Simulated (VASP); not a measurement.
Input of a VASP 6.6.1 run:

INCAR

```
SYSTEM = ZnIr
ALGO = Normal
EDIFF = 1E-6
ENCUT = 560
GGA_COMPAT = .FALSE.
ISIF = 2
ISMEAR = -1
ISPIN = 2
LASPH = .TRUE.
LCHARG = .FALSE.
LMAXMIX = 4
LORBIT = 11
LREAL = .FALSE.
LWAVE = .FALSE.
MAGMOM = 0 0.8
NBANDS = 26
NELM = 200
PREC = Accurate
SIGMA = 0.03
```

The input KPOINTS:

```
k-points
0
G
  14 14 8
  0 0 0
```

Contents of POSCAR:

```
ZnIr
1.0
    2.7771790596      0.0000000000      0.0000000000
   -1.3885895298      2.4051076165      0.0000000000
    0.0000000000      0.0000000000      4.1638620700
Zn Ir
1 1
Direct
    0.6666666667      0.3333333333      0.5000000000
    0.0000000000      0.0000000000      0.0000000000
```

Potentials or basis: VASP PAW LDA potentials, release 64 (Zn, Ir_sv_GW).

Launch:

```bash
$ cat potpaw_LDA.64/Zn/POTCAR potpaw_LDA.64/Ir_sv_GW/POTCAR > POTCAR
$ mpirun -np 1 vasp_std > vasp.out
```

(1) What does it give for the net moment?

(2) Predict the pressure.

## Answers

(1) 0.00 μB per cell.

(2) -9.0 GPa.

Caveat: the cell stands under tension.

Run time: the LDA single point behind this (2 atoms in its input) took 58 s (wall time) on one MPI rank of Intel Xeon 6975P-C (Granite Rapids). The host was shared, so the time is rough.
